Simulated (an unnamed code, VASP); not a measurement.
**One calculation of CsNbCl2, two programs**

INCAR

```
ALGO     = Normal         # electronic algorithm
EDIFF    = 1E-6           # SCF threshold, eV
ENCUT    = 520            # plane-wave cutoff, eV
GGA      = PE             # functional
ISIF     = 2              # what is computed and relaxed
ISMEAR   = 0              # smearing method
LASPH    = T              # aspherical terms in the spheres
LCHARG   = T              # write CHGCAR
LELF     = T              # ELF
LREAL    = F              # projectors in reciprocal space
LVHAR    = T            
LWAVE    = F              # write WAVECAR
NBANDS   = 46             # bands
NELM     = 100            # most SCF steps
PREC     = Accurate       # precision mode
SIGMA    = 0.1            # smearing width, eV
```

File KPOINTS:

```
k-points
0
Gamma
  6 6 2
```

Contents of POSCAR:

```
CsNbCl2
1.0
    5.1451705300      0.0000000000      0.0000000000
   -2.5725852700      4.4558483900      0.0000000000
    0.0000000000      0.0000000000     12.8967629900
Cs Nb Cl
2 2 4
Direct
    0.0000000000      0.0000000000      0.7690120400
    0.0000000000      0.0000000000      0.2309879600
    0.3333333300      0.6666666700      0.0000000000
    0.6666666700      0.3333333300      0.0000000000
    0.5000000000      0.0000000000      0.0000000000
    0.0000000000      0.5000000000      0.0000000000
    0.5000000000      0.5000000000      0.0000000000
    0.0000000000      0.0000000000      0.5000000000
```

Input for the unnamed code:

```yaml
crystal:
  lattice:
    - [5.14517053, 0.0, 0.0]
    - [-2.57258527, 4.45584839, 0.0]
    - [0.0, 0.0, 12.89676299]
  atoms:
    - { symbol: Cs, position: [0.0, 0.0, 0.76901204] }
    - { symbol: Cs, position: [0.0, 0.0, 0.23098796] }
    - { symbol: Nb, position: [0.33333333, 0.66666667, 0.0] }
    - { symbol: Nb, position: [0.66666667, 0.33333333, 0.0] }
    - { symbol: Cl, position: [0.5, 0.0, 0.0] }
    - { symbol: Cl, position: [0.0, 0.5, 0.0] }
    - { symbol: Cl, position: [0.5, 0.5, 0.0] }
    - { symbol: Cl, position: [0.0, 0.0, 0.5] }
basis:
  ecutwfc: 420
kpoints:
  mp_grid: { grid: [6, 6, 2] }
hamiltonian:
  xc: pbe
scf:
  occupations: { method: gaussian, width: 0.1 }
  lower_state_search: "off"
output:
  forces: true
  stress: true
  eigenvalues: true
```

Alike in both runs: task single point; functional PBE; k mesh 6 × 6 × 2; occupations gaussian, width 0.1 eV; no spin polarisation.

|  | VASP | unnamed code |
| --- | --- | --- |
| version | VASP 6.6.1 | unnamed code |
| potentials or method | VASP PAW PBE potentials, release 64 (Cs_sv, Nb_sv, Cl) | scalar-relativistic, plane waves, PAW |
| plane-wave cutoff (eV) | 520 | 420 |
| valence electrons in the cell | 72 | 72 |

VASP gave:

| Item | Value |
| --- | --- |
| gap on the k mesh at the Fermi level (eV) | none |
| rms of the force components (eV/Å) | 0.248 |

Problem. Which values does the unnamed code return?

Solution. gap on the k mesh at the Fermi level (eV): none; rms of the force components (eV/Å): 0.245.

Atom by atom the forces differ by 0.003 eV/Å (rms over components). A gap of «none» marks a metal or a gap that the smearing closes.

Neither program's run includes spin-orbit coupling.

Time and hardware:

- unnamed code: 14 s of wall time on 1 thread of an AMD EPYC 7B13 (Zen 3), started by `dft run input.yaml --threads 1 --pin off --max-ram 2560MiB --backend cpu --events-out ev --progress --plain --runs-dir out`.

Each time is that of a single run on a host shared with other jobs, which can slow it. A run may also have computed things that aren't shown. The unnamed code was a development build.
